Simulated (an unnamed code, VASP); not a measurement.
**Rb in VASP and in the unnamed code**

```
CELL_PARAMETERS angstrom
5.15475 0.00000 0.00000
0.00000 4.61721 0.00000
0.00000 0.00000 15.66246
ATOMIC_POSITIONS crystal
Rb 0.25808 0.25000 0.87806
Rb 0.24192 0.75000 0.37806
Rb 0.75808 0.25000 0.62194
Rb 0.74192 0.75000 0.12194
```

Alike in both runs: functional PBE; k mesh 4 × 4 × 2; occupations gaussian, width 0.1 eV; no spin polarisation.

The unnamed code relaxed the structure, and its values are those at the end. VASP's run is a single point on that final structure, the one shown.

```csv
,VASP,unnamed code
version,VASP 6.6.1,unnamed code
potentials or method,"VASP PAW PBE potentials, release 64 (Rb_sv)","scalar-relativistic, plane waves, PAW"
plane-wave cutoff (eV),520,420
valence electrons in the cell,36,36
```

The unnamed code gave:

| Property | Result |
| --- | --- |
| gap on the k mesh at the Fermi level (eV) | none |
| pressure (GPa) | 0.0 |
| rms of the force components (eV/Å) | 0.017 |

Question: Which values does VASP return?

Answer: gap on the k mesh at the Fermi level (eV): none; pressure (GPa): 0.0; rms of the force components (eV/Å): 0.018.

A gap of «none» marks a metal or a gap that the smearing closes.
